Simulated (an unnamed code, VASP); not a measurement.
One calculation of AlN, two programs

```
CELL_PARAMETERS angstrom
3.11100 0.00000 0.00000
-1.55550 2.69421 0.00000
0.00000 0.00000 4.87844
ATOMIC_POSITIONS crystal
Al 0.33333 0.66667 0.00000
Al 0.66667 0.33333 0.50000
N 0.33333 0.66667 0.38500
N 0.66667 0.33333 0.88500
```

Change from the starting cell: zz strain of -2 %, PAW files.

Alike in both runs: task electric field gradients; functional PBEsol; k mesh 11 × 11 × 6; occupations fermi-dirac, width 0.02 eV; no spin polarisation.

|  | VASP | unnamed code |
| --- | --- | --- |
| version | VASP 6.6.1 | unnamed code |
| potentials or method | VASP PAW PBE potentials, release 64 (Al, N) | PAW with the unnamed code's default frozen-core files, scalar-relativistic |
| plane-wave cutoff (eV) | 520 | 420 |
| valence electrons in the cell | 16 | 16 |

```tsv
	VASP	unnamed code	unnamed code less VASP
gap on the k mesh at the Fermi level (eV)	4.21	4.20	-0.017
pressure (GPa)	4.6	4.6	-0.01
traceless stress, the component that is largest in VASP (GPa)	3.92	3.86	-0.056
rms of the force components (eV/Å)	0.056	0.055	-0.0018
size of Vzz on the site where it differs most (V/Å²)	3.2	3.3	+0.12
```

VASP's potentials were made for PBE, not for PBEsol. Atom by atom the forces differ by 0.002 eV/Å (rms over components).

Time and hardware:

- unnamed code: 3.5 s of wall time on 1 thread of an Arm Neoverse V2, started by `dft run input.yaml --threads 1 --pin off --max-ram 6144MiB --backend cpu --events-out ev --progress --plain --runs-dir out`.

Each run was timed once on a shared host, so it is rough. A time includes anything else that the run computed. The unnamed code was a development build. These times show the scale of the cost.
